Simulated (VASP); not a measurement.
Runs of VASP 6.6.1 on InSb. The structure is that of space group F-43m (No. 216), or close to it. The cells are those of the table. 

```csv
level,cell,cutoff (eV),gap on the mesh (eV),pressure (GPa)
PBE,"a = 4.694 Å, angles 60.0°, 2 atoms",500,none,0.0
PBE,"a = 4.646 Å, angles 60.0°, 2 atoms",500,none,(a)
r2SCAN,"a = 4.729 Å, angles 60.0°, 2 atoms",550,none,-2.2
r2SCAN,"a = 4.684 Å, angles 60.0°, 2 atoms",550,none,-1.2
r2SCAN,"a = 4.638 Å, angles 60.0°, 2 atoms",550,(b),0.0
PBE,"a = 4.740 Å, angles 60.0°, 2 atoms",500,none,-1.0
```

Alike in all rows: task single point; potentials or basis VASP PAW PBE potentials, release 64 (In_d, Sb); no spin polarisation; k mesh 6 × 6 × 6; smearing fermi-dirac 0.02 eV.

Estimate the missing entries.

(a) 1.2; (b) 0.01.

Caveats: semilocal functionals underestimate gaps, and a narrow one can read as zero; spin-orbit coupling is left out, which moves the levels of the heavy elements; the PAW data sets were made with another functional, which shifts forces and pressure a little (at least some runs).

A k mesh can miss the band edges, and the runs leave out spin-orbit coupling on In, Sb.

A gap of «none» marks levels without a gap at the run's occupations.

Wall times with 2 atoms in the input: PBE single point (3 runs), 14 to 15 s each; r2SCAN single point (3 runs), 56 s to 2.9 min each. They ran on one MPI rank of Intel Xeon 8481C. Launch command: `mpirun -np 1 vasp_std > vasp.out`. The times give a sense of scale, and aren't a controlled comparison. The hosts were shared with other jobs.
